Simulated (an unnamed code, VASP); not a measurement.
**Ga3P in VASP and in the unnamed code**

INCAR

```
ALGO = Normal
EDIFF = 1E-6
EDIFFG = -0.04
ENCUT = 600
GGA = PE
IBRION = 2
ISIF = 3
ISMEAR = 0
LASPH = True
LCHARG = False
LREAL = False
LWAVE = False
NELM = 100
NSW = 90
PREC = Accurate
SIGMA = 0.1
```

KPOINTS

```
k-points
0
Gamma
  4 4 4
```

POSCAR

```
Ga3P
1.0
    4.0730703278      0.0000000000      0.0000000000
    0.0000000000      4.0730703278      0.0000000000
    0.0000000000      0.0000000000      4.0312048498
Ga P
3 1
Direct
    0.0000000000      0.5000000000      0.5000000000
    0.5000000000      0.0000000000      0.5000000000
    0.5000000000      0.5000000000      0.0000000000
    0.0000000000      0.0000000000      0.0000000000
```

Input for the unnamed code:

```yaml
crystal:
  lattice:
    - [4.0730703278, 0.0, 0.0]
    - [0.0, 4.0730703278, 0.0]
    - [0.0, 0.0, 4.0312048498]
  atoms:
    - { symbol: Ga, position: [0.0, 0.5, 0.5] }
    - { symbol: Ga, position: [0.5, 0.0, 0.5] }
    - { symbol: Ga, position: [0.5, 0.5, 0.0] }
    - { symbol: P, position: [0.0, 0.0, 0.0] }
basis:
  ecutwfc: 420
kpoints:
  mp_grid: { grid: [4, 4, 4] }
hamiltonian:
  xc: pbe
scf:
  occupations: { method: gaussian, width: 0.1 }
  lower_state_search: "off"
output:
  forces: true
  stress: true
  eigenvalues: true
relax:
  adjacent_minimum: "off"
  f_tol: 0.04
  max_steps: 70
  cell: { stress_tol: 0.4 }
```

Alike in both runs: task relaxation of cell and atoms; functional PBE; k mesh 4 × 4 × 4; occupations gaussian, width 0.1 eV; no spin polarisation.

|  | VASP | unnamed code |
| --- | --- | --- |
| version | VASP 6.6.1 | unnamed code |
| potentials or method | VASP PAW PBE potentials, release 64 (Ga_d, P) | scalar-relativistic, plane waves, PAW |
| plane-wave cutoff (eV) | 600 | 420 |
| valence electrons in the cell | 44 | 44 |

|  | VASP | unnamed code | unnamed code less VASP |
| --- | --- | --- | --- |
| gap on the k mesh at the Fermi level, each at its own relaxed structure (eV) | none | none | - |
| relaxed volume (Å³/atom) | 17.83 | 17.74 | -0.086 |
| relaxed length of the cell vector where the two differ most in proportion (Å) | 4.160 | 4.151 | -0.0098 |

A gap of «none» marks a metal or a gap that the smearing closes.

The k mesh is coarse, so the values compare programs but aren't converged.

Time and hardware:

- unnamed code: 17 s of wall time on 1 thread of an Intel Xeon Platinum 8259CL (Skylake/Cascade Lake), started by `dft run input.yaml --threads 1 --pin off --max-ram 2560MiB --backend cpu --events-out ev --progress --plain --runs-dir out`.

Each run was timed once on a shared host, so it is rough. The unnamed code's time covers its whole relaxation, of 5 steps. The unnamed code was a development build.
